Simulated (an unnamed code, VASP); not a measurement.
Two plane-wave programs on Li2Se

```
CELL_PARAMETERS angstrom
0.00000 3.00306 3.00306
3.00306 0.00000 3.00306
3.00306 3.00306 0.00000
ATOMIC_POSITIONS crystal
Li 0.75000 0.75000 0.75000
Li 0.25000 0.25000 0.25000
Se 0.00000 0.00000 0.00000
```

Alike in both runs: functional PBE; k mesh 8 × 8 × 8; occupations gaussian, width 0.02 eV; no spin polarisation.

The unnamed code relaxed the structure, and its values are those at the end. VASP's run is a single point on that final structure, the one shown.

|  | VASP | unnamed code |
| --- | --- | --- |
| version | VASP 6.6.1 | unnamed code |
| potentials or method | VASP PAW PBE potentials, release 64 (Li_sv, Se) | scalar-relativistic, plane waves, PAW |
| plane-wave cutoff (eV) | 750 | 420 |
| valence electrons in the cell | 12 | 22 |

```tsv
	VASP	unnamed code	unnamed code less VASP
gap on the k mesh at the Fermi level (eV)	2.98	2.98	+0.006
least direct gap on the mesh (eV)	3.38	3.38	-0.003
pressure (GPa)	-0.1	0.0	+0.07
```

VASP's potentials hold 12 valence electrons a cell and the unnamed code's 22, so a difference there can come from the potentials and not from the codes.

How long it took:

|  | unnamed code | VASP |
| --- | --- | --- |
| wall time | 1.8 s | not given |
| run on | 4 threads | 1 core |
| processor | Arm Neoverse V2 | Intel Xeon Platinum 8375C (Ice Lake) |
| launch command | `dft run input.yaml --threads 4 --pin off --max-ram 6144MiB --backend cpu --events-out ev --progress --plain --runs-dir out` | `mpirun -np 1 vasp_std > vasp.out` |

Each run was timed once on a host shared with other jobs, which can slow it. The unnamed code's time covers its whole relaxation, of 4 steps. The unnamed code was a development build. These times show the scale of the cost.
